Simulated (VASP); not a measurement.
A run of VASP 6.6.1 is set up as follows.

File INCAR:

```
PREC = Accurate
ENCUT = 400
EDIFF = 1E-6
ISMEAR = 0
SIGMA = 0.05
LREAL = False
LASPH = True
NELM = 120
ALGO = Normal
ISIF = 2
LWAVE = False
LCHARG = False
LDIPOL = True
IDIPOL = 3
DIPOL = 0.5 0.5 0.374
GGA = PE
IVDW = 12
NBANDS = 26
GGA_COMPAT = False
NELMDL = -8
```

File KPOINTS:

```
Automatic mesh
0
Gamma
  9 9 1
```

File POSCAR:

```
GaP
1.0
    3.8810980839      0.0000000000      0.0000000000
   -1.9405490420      3.3611295353      0.0000000000
    0.0000000000      0.0000000000     18.2908070583
Ga P
2 2
Direct
    0.3333333333      0.6666666667      0.2676428390
    0.2222222222      0.7777777778      0.5013888687
    0.6666666667      0.3333333333      0.2460252293
    0.5555555556      0.4444444444      0.4797712589
```

Potentials or basis: VASP PAW PBE potentials, release 64 (Ga_d, P).

The run is started by

```console
$ cat potpaw_PBE.64/Ga_d/POTCAR potpaw_PBE.64/P/POTCAR > POTCAR
$ mpirun -np 1 vasp_std > vasp.out
```

(1) Predict the dispersion energy per atom.

(2) Estimate the largest force.

(3) What does it give for the band gap on the k mesh?

## Answers

(1) -0.171 eV.

(2) 0.091 eV/Å.

(3) 0.88 eV (least direct gap 1.14 eV).

Caveat: the cell differs from its parent crystal (layers slid over each other).

Cost: the PBE+D3(BJ) single point behind this (4 atoms in its input) needed 3.3 min on one MPI rank of Intel Xeon 8481C. The host was shared with other jobs.
